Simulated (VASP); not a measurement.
Set up this calculation in VASP 6.6.1, as the native input.

| Quantity | Value |
| --- | --- |
| Task | electric field gradients |
| Functional | PBE |
| Potentials or basis | VASP PAW PBE potentials, release 64 (In_d) |
| Cutoff | 520 eV |
| k mesh | 9 × 9 × 9 |
| Occupations | fermi-dirac, width 0.05 eV |
| Spin | no spin polarisation |
| Dipole correction | no |
| Further INCAR settings | ALGO = Normal; EDIFF = 1e-08; NBANDS = 20 |

The structure of In lies in POSCAR:

```
In
1.0
    0.0000000000      3.3980901535      3.3980901535
    3.3980901535      0.0000000000      3.3980901535
    3.3980901535      3.3980901535      0.0000000000
In
2
Direct
    0.0000000000      0.0000000000      0.0000000000
    0.2500000000      0.2500000000      0.2500000000
```

This cell differs from its parent crystal: volume scaled by 1.03.

These files were run (other wordings do the same):

INCAR

```
SYSTEM = In
ALGO = Normal
EDIFF = 1E-8
ENCUT = 520
GGA = PE
ISIF = 2
ISMEAR = -1
LASPH = .True.
LCHARG = .False.
LEFG = .True.
LREAL = .False.
LWAVE = .False.
NBANDS = 20
NELM = 80
PREC = Accurate
SIGMA = 0.05
```

KPOINTS

```
k-points
0
Gamma
  9 9 9
  0 0 0
```

Potentials or basis: VASP PAW PBE potentials, release 64 (In_d).

Run with:

```sh
$ cat potpaw_PBE.64/In_d/POTCAR > POTCAR
$ mpirun -np 1 vasp_std > vasp.out
```

Results of the run:

- Pressure: -0.7 GPa
- Band gap on the k mesh: zero (band 13 reaches 5.58 eV, above the bottom of band 14 at 2.71 eV)

Caveat: without QUAD_EFG the Cq values of the log hold for a quadrupole moment of 1 mb, not for the nuclei; spin-orbit coupling is left out, which moves the levels of the heavy elements.

Wall time 27 s on 1 thread of Intel(R) Xeon(R) Platinum 8559C (Emerald Rapids), on a shared host, peak memory 0.21 GiB.
